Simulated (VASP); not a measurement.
# Al3B2Sb (P3m1) in VASP: relaxation of cell and atoms with PBE

Aim: the relaxation of cell and atoms of Al3B2Sb with PBE.

Program: VASP 6.6.1. These are calculated values, not measurements. Logs are shortened: lines on timing, memory, paths and dates and some standing lists are left out, and cuts for length are marked.

**1. The cell of the first run**

The structure is trigonal, space group P3m1 (No. 156). Conventional cell: a = 3.759 Å, b = 3.759 Å, c = 9.112 Å, α = 90.00°, β = 90.00°, γ = 120.00°. Al (site symmetry 3m) has 4 B at 2.31 Å within 3.1 Å. Within 3.0 Å of Al (site symmetry 3m) lie 3 Sb at 2.26 Å and 1 B at 2.33 Å. Within 2.9 Å of Al (site symmetry 3m) lie 1 Sb at 2.23 Å and 3 B at 2.32 Å. Within 3.1 Å of B (site symmetry 3m) lie 4 Al at 2.31 to 2.32 Å. Within 3.1 Å of B (site symmetry 3m) lie 4 Al at 2.31 to 2.33 Å. Sb (site symmetry 3m) has 4 Al at 2.23 to 2.26 Å within 2.9 Å.

The cell was generated, and may not be a known phase.

**2. Relaxation of cell and atoms, PBE**

The input, INCAR:

```
ALGO = Normal
EDIFF = 1E-7
EDIFFG = -0.08
ENCUT = 500
GGA = PE
GGA_COMPAT = False
IBRION = 2
ISIF = 3
ISMEAR = 0
LASPH = True
LCHARG = False
LREAL = False
LWAVE = False
NELM = 120
NELMIN = 4
NSW = 36
PREC = Accurate
SIGMA = 0.2
```

The input, KPOINTS:

```
k-points
0
Gamma
  5 5 2
```

The input, POSCAR:

```
Al3B2Sb
1.0
    3.7593848600      0.0000000000      0.0000000000
   -1.8796924300      3.2557227900      0.0000000000
    0.0000000000      0.0000000000      9.1115512200
Al B Sb
3 2 1
Direct
    0.0000000000      0.0000000000      0.2506069500
    0.6666666700      0.3333333300      0.5939947400
    0.3333333300      0.6666666700      0.9075262000
    0.0000000000      0.0000000000      0.9967239500
    0.6666666700      0.3333333300      0.3383043100
    0.3333333300      0.6666666700      0.6628438200
```

Potentials or basis: VASP PAW PBE potentials, release 64 (Al, B, Sb).

Command:

```sh
> cat potpaw_PBE.64/Al/POTCAR potpaw_PBE.64/B/POTCAR potpaw_PBE.64/Sb/POTCAR > POTCAR
> mpirun -np 1 vasp_std > vasp.out
```

OUTCAR:

```text
EDIFF = 1E-7
   EDIFFG = -0.08
   ENCUT = 500
   GGA = PE
   IBRION = 2
   ISIF = 3
   ISMEAR = 0
   LASPH = True
   LREAL = False
   NELM = 120
   NELMIN = 4
   NSW = 36
   PREC = Accurate

 ion  position               nearest neighbor table
   1  0.000  0.000  0.251-   5 2.31   5 2.31   5 2.31   4 2.31
   2  0.667  0.333  0.594-   6 2.26   6 2.26   6 2.26   5 2.33
   3  0.333  0.667  0.908-   6 2.23   4 2.32   4 2.32   4 2.32
   4  0.000  0.000  0.997-   1 2.31   3 2.32   3 2.32   3 2.32
   5  0.667  0.333  0.338-   1 2.31   1 2.31   1 2.31   2 2.33
   6  0.333  0.667  0.663-   3 2.23   2 2.26   2 2.26   2 2.26

  LATTYP: Found a hexagonal cell.
 ALAT       =     3.7593848600
 C/A-ratio  =     2.4236814158

  Lattice vectors:

 A1 = (   3.7593848600,   0.0000000000,   0.0000000000)
 A2 = (  -1.8796924300,   3.2557227900,   0.0000000000)
 A3 = (   0.0000000000,   0.0000000000,   9.1115512200)

Analysis of symmetry for initial positions (statically):
=====================================================================
 Subroutine PRICEL returns:
 Original cell was already a primitive cell.

 Routine SETGRP: Setting up the symmetry group for a
 hexagonal supercell.

 Subroutine GETGRP returns: Found  6 space group operations
 (whereof  6 operations were pure point group operations)
 out of a pool of 24 trial point group operations.

The static configuration has the point symmetry C_3v.

Analysis of symmetry for dynamics (positions and initial velocities):
=====================================================================
 Subroutine PRICEL returns:
 Original cell was already a primitive cell.

 Routine SETGRP: Setting up the symmetry group for a
 hexagonal supercell.

 Subroutine GETGRP returns: Found  6 space group operations
 (whereof  6 operations were pure point group operations)
 out of a pool of 24 trial point group operations.

The dynamic configuration has the point symmetry C_3v.

 Subroutine INISYM returns: Found  6 space group operations
 (whereof  6 operations are pure point group operations),
 and found     1 'primitive' translations

----------------------------------------------------------------------------------------

                                     Primitive cell

  volume of cell :     111.5210

  direct lattice vectors                    reciprocal lattice vectors
     3.759384860  0.000000000  0.000000000     0.266000965  0.153575729  0.000000000
    -1.879692430  3.255722790  0.000000000     0.000000000  0.307151457  0.000000000
     0.000000000  0.000000000  9.111551220     0.000000000  0.000000000  0.109750796

  length of vectors
     3.759384860  3.759384859  9.111551220     0.307151457  0.307151457  0.109750796

  position of ions in fractional coordinates (direct lattice)
     0.000000000  0.000000000  0.250606950
     0.666666670  0.333333330  0.593994740
     0.333333330  0.666666670  0.907526200
     0.000000000  0.000000000  0.996723950
     0.666666670  0.333333330  0.338304310
     0.333333330  0.666666670  0.662843820

  ion indices of the primitive-cell ions
   primitive index   ion index
                 1           1
                 2           2
                 3           3
                 4           4
                 5           5
                 6           6

----------------------------------------------------------------------------------------

 KPOINTS: k-points

Automatic generation of k-mesh.
 Grid dimensions read from file:
 generate k-points for:    5    5    2

 Generating k-lattice:

  Cartesian coordinates                     Fractional coordinates (reciprocal lattice)
     0.053200193  0.030715146  0.000000000     0.200000000  0.000000000  0.000000000
     0.000000000  0.061430291  0.000000000     0.000000000  0.200000000  0.000000000
     0.000000000  0.000000000  0.054875398     0.000000000  0.000000000  0.500000000

  Length of vectors
     0.061430291  0.061430291  0.054875398

  Shift w.r.t. Gamma in fractional coordinates (k-lattice)
     0.000000000  0.000000000  0.000000000

 Subroutine IBZKPT returns following result:
 ===========================================

 Found     10 irreducible k-points:

 Following reciprocal coordinates:
            Coordinates               Weight
  0.000000  0.000000  0.000000      1.000000
  0.200000  0.000000  0.000000      6.000000
  0.400000  0.000000  0.000000      6.000000
  0.200000  0.200000  0.000000      6.000000
  0.400000  0.200000  0.000000      6.000000
  0.000000  0.000000  0.500000      1.000000
  0.200000  0.000000  0.500000      6.000000
  0.400000  0.000000  0.500000      6.000000
  0.200000  0.200000  0.500000      6.000000
  0.400000  0.200000  0.500000      6.000000
   k-points           NKPTS =     10   k-points in BZ     NKDIM =     10   number of bands    NBANDS=     14
   number of dos      NEDOS =    301   number of ions     NIONS =      6
   total plane-waves  NPLWV =  54880
   dimension x,y,z NGX =    28 NGY =   28 NGZ =   70
   dimension x,y,z NGXF=    56 NGYF=   56 NGZF=  140
   ions per type =               3   2   1
   NGX,Y,Z   is equivalent  to a cutoff of  12.38, 12.38, 12.77 a.u.
   NGXF,Y,Z  is equivalent  to a cutoff of  24.76, 24.76, 25.54 a.u.
 SYSTEM =  unknown system
   PREC   = accura    normal or accurate (medium, high low for compatibility)
   ISTART =      0    job   : 0-new  1-cont  2-samecut
   ICHARG =      2    charge: 1-file 2-atom 10-const
   ISPIN  =      1    spin polarized calculation?
   LNONCOLLINEAR =      F non collinear calculations
   LSORBIT =      F    spin-orbit coupling
   LASPH  =      T    aspherical Exc in radial PAW
   ENCUT  =  500.0 eV  36.75 Ry    6.06 a.u.   6.85  6.85 16.61*2*pi/ulx,y,z
   NELM   =    120;   NELMIN=  4; NELMDL= -5     # of ELM steps
   EDIFF  = 0.1E-06   stopping-criterion for ELM
   LREAL  =      F    real-space projection
   EDIFFG = -.8E-01   stopping-criterion for IOM
   NSW    =     36    number of steps for IOM
   IBRION =      2    ionic relax: 0-MD 1-quasi-New 2-CG
   NFREE  =      1    steps in history (QN), initial steepest desc. (CG)
   ISIF   =      3    stress and relaxation
   ISYM   =      2    0-nonsym 1-usesym 2-fastsym
   POTIM  = 0.5000    time-step for ionic-motion
   TEBEG  =    0.0;   TEEND  =   0.0 temperature during run
   PSTRESS=    0.0 pullay stress
   NELECT =      20.0000    total number of electrons
   NUPDOWN=      -1.0000    fix difference up-down
   EMIN   =  10.00;   EMAX   =-10.00  energy-range for DOS
   EFERMI =   0.00;   METHOD = LEGACY
   ISMEAR =     0;   SIGMA  =   0.20  broadening in eV -4-tet -1-fermi 0-gaus
   EFERMI_NEDOS =   21; number of points for ismear=-14 and -15
   IALGO  =     38    algorithm
   IMIX   =      4    mixing-type and parameters
     AMIX     =   0.40;   BMIX     =  1.00
     AMIX_MAG =   1.60;   BMIX_MAG =  1.00
  volume/ion in A,a.u.               =      18.59       125.43
  Fermi-wavevector in a.u.,A,eV,Ry     =   0.923207  1.744609 11.596410  0.852312
  Thomas-Fermi vector in A             =   2.048819
   LORBIT       =      0    0 simple, 1 ext, 2 COOP (PROOUT), +10 PAW based schemes
   GGA     = PE    functional components
   LHFCALC =     F    Hartree Fock is set to
   AEXX    =    0.0000 exact exchange contribution
   IVDW    =     0    specifies the selected vdW correction
   LEPSILON=     F    determine dielectric tensor
   LRPA    =     F    only Hartree local field effects (RPA)
 conjugate gradient relaxation of ions
 non-spin polarized calculation
 Gauss-broadening in eV      SIGMA  =   0.20
  energy-cutoff  :      500.00
  volume of cell :      111.52
 maximum number of plane-waves:      2841
 NGX is ok and might be reduce to    28

--------------------------------------- Ionic step        1  -------------------------------------------

 number of electron      20.0000000 magnetization

 Free energy of the ion-electron system (eV)
  ---------------------------------------------------
  ext. energy  EPLUGINS =         0.00000000
  ---------------------------------------------------
  free energy    TOTEN  =       -20.59877813 eV

  energy without entropy =      -20.49181237  energy(sigma->0) =      -20.54529525

------------------------ aborting loop because EDIFF is reached ----------------------------------------

  FORCE on cell =-STRESS in cart. coord.  units (eV):
  Direction    XX          YY          ZZ          XY          YZ          ZX
  --------------------------------------------------------------------------------------
  -------------------------------------------------------------------------------------
  Total       12.1587660     12.1587660     11.6728916     -0.0000000      0.0000000      0.0000000
  in kB      174.6801499    174.6801498    167.6997846     -0.0000000      0.0000000      0.0000000
  external PRESSURE =     172.3533614 kB  Pullay stress =       0.0000000 kB
[... 444 lines left out ...]
 k-point    10 :       0.4000    0.2000    0.5000
  band No.  band energies     occupation
      1      -0.7829      2.00000
      2      -0.2506      2.00000
      3       0.3268      2.00000
      4       1.7587      2.00000
      5       2.9820      2.00000
      6       3.4397      2.00000
      7       4.1976      2.00000
      8       4.6453      2.00000
      9       5.4042      2.00000
     10       5.8904      2.00000
     11       6.6368      2.00000
     12       8.1721      0.02766
     13      10.1721      0.00000
     14      10.9005      0.00000

[... ionic steps 4 to 20 ...]

--------------------------------------- Ionic step       21  -------------------------------------------

 number of electron      20.0000000 magnetization

------------------------ aborting loop because EDIFF is reached ----------------------------------------

  FORCE on cell =-STRESS in cart. coord.  units (eV):
  Direction    XX          YY          ZZ          XY          YZ          ZX
  --------------------------------------------------------------------------------------
  -------------------------------------------------------------------------------------
  Total       -0.2628996     -0.2628996     -0.1325140      0.0000000     -0.0000000      0.0000000
  in kB       -3.8893950     -3.8893950     -1.9604419      0.0000000     -0.0000000      0.0000000
  external PRESSURE =      -3.2464106 kB  Pullay stress =       0.0000000 kB
[... 65 lines left out ...]
  energy  without entropy=      -25.3496894504  energy(sigma->0) =      -25.37518998

--------------------------------------- Ionic step       23  -------------------------------------------

 number of electron      20.0000000 magnetization

 Free energy of the ion-electron system (eV)
  ---------------------------------------------------
  ext. energy  EPLUGINS =         0.00000000
  ---------------------------------------------------
  free energy    TOTEN  =       -25.40235294 eV

  energy without entropy =      -25.35229039  energy(sigma->0) =      -25.37732166

 E-fermi :   5.5478     XC(G=0):  -9.6634

 val. band max:        5.5069340769   @ k =   0.2000   0.2000   0.5000
 cond. band min:       5.5728345612   @ k =   0.4000   0.0000   0.0000
 fundamental gap:      0.0659004844
 Fermi energy:         5.5478427463

 k-point     1 :       0.0000    0.0000    0.0000
  band No.  band energies     occupation
      1      -5.6483      2.00000
      2      -4.5491      2.00000
      3      -2.9028      2.00000
      4       1.6652      2.00000
      5       1.8305      2.00000
      6       5.3788      1.76793
      7       5.3788      1.76793
      8       6.1367      0.00003
      9       6.1367      0.00003
     10       7.6159      0.00000
     11       7.7884      0.00000
     12       7.7884      0.00000
[... 186 lines left out ...]
  FREE ENERGIE OF THE ION-ELECTRON SYSTEM (eV)
  ---------------------------------------------------
  free  energy   TOTEN  =       -25.4023529354 eV

  energy  without entropy=      -25.3522903873  energy(sigma->0) =      -25.37732166

 reached required accuracy - stopping structural energy minimisation
```

It took 5.4 min on 1 thread of Intel Xeon (Emerald Rapids), shared host; peak memory 0.25 GiB.

Results:

- Free energy: -25.4024 eV
- Relaxed volume: 17.93 Å³/atom
- Relaxed cell: a = 3.692 Å, b = 3.692 Å, c = 9.113 Å, α = 90.00°, β = 90.00°, γ = 120.00°
- Space group after relaxing (to 0.1 Å): P3m1 (No. 156)
- Energy gained by relaxing: 800.6 meV/atom
- Ionic steps: 23
- Pressure after relaxing: 0.1 GPa
- Largest force after relaxing: 0.064 eV/Å
- Band gap on the k mesh: zero (bands 10 and 11 overlap by 3.15 eV)

Forces in eV/Å, atoms in the order of the input:
```
Al   0.000  0.000  0.032
Al   0.000  0.000  0.052
Al   0.000  0.000 -0.029
B    0.000  0.000  0.049
B    0.000  0.000 -0.064
Sb   0.000  0.000 -0.040
```

Stress tensor (GPa, compression positive):
```
0.17 0.00 0.00
0.00 0.17 0.00
0.00 0.00 0.05
```

Step by step:
```
step  energy change (eV)  largest force (eV/Å)  pressure (GPa)  volume (Å³)
   1              0.0000                6.9325           17.24       111.52
   2             -2.2535                1.7826           -6.44       147.01
   3             -2.3738                2.4109           -3.61       137.92
   4             -2.9637                1.3633           -3.08       132.09
   5             -3.1810                4.0471           -0.99       124.93
   6             -3.2033                3.0038           -1.75       126.82
   7             -3.5960                2.7261           -1.07       122.34
   8             -4.3911                1.7426            2.89       109.44
   9             -3.0764                1.1613           25.12        86.05
  10             -4.4934                1.2759            6.15       103.71
  11             -4.7254                0.3242            0.83       108.80
  12             -4.7347                0.3136           -0.30       110.11
  13             -4.7489                0.2573           -0.53       110.17
  14             -4.7560                0.2706           -0.80       110.25
  15             -4.7675                0.2591           -0.29       109.33
  16             -4.7771                0.2490            0.85       107.43
  17             -4.7866                0.1593            0.39       107.90
  18             -4.7890                0.2797           -0.01       108.33
  19             -4.7943                0.1536           -0.33       108.62
  20             -4.7969                0.1097           -0.75       109.01
  21             -4.8008                0.0957           -0.32       108.30
  22             -4.8019                0.1583            0.04       107.71
  23             -4.8036                0.0645            0.13       107.57
```

Final structure:
```
CELL_PARAMETERS angstrom
3.69181 0.00000 0.00000
-1.84591 3.19720 0.00000
0.00000 0.00000 9.11314
ATOMIC_POSITIONS crystal
Al 0.00000 0.00000 0.26434
Al 0.66667 0.33333 0.49270
Al 0.33333 0.66667 0.02850
B 0.00000 0.00000 0.00830
B 0.66667 0.33333 0.26335
Sb 0.33333 0.66667 0.69281
```

Levels at points of the mesh, in eV from the Fermi level:
| k point | band 7 | band 8 | band 9 | band 10 | band 11 | band 12 |
| --- | --- | --- | --- | --- | --- | --- |
| (0.00, 0.00, 0.00) | -0.17 | 0.59 | 0.59 | 2.07 | 2.24 | 2.24 |
| (0.00, 0.00, 0.50) | -0.18 | 0.04 | 0.62 | 0.62 | 2.18 | 2.18 |

Caveat: the k points lie up to 0.39 Å⁻¹ apart in the final cell, too coarse for converged energies and pressures of a metal; spin-orbit coupling is left out, which moves the levels of the heavy elements; the relaxation stopped at a loose force limit of 0.08 eV/Å, so its end isn't a converged minimum.

The gap in the log of VASP goes by the Fermi energy; the results here count the filled bands.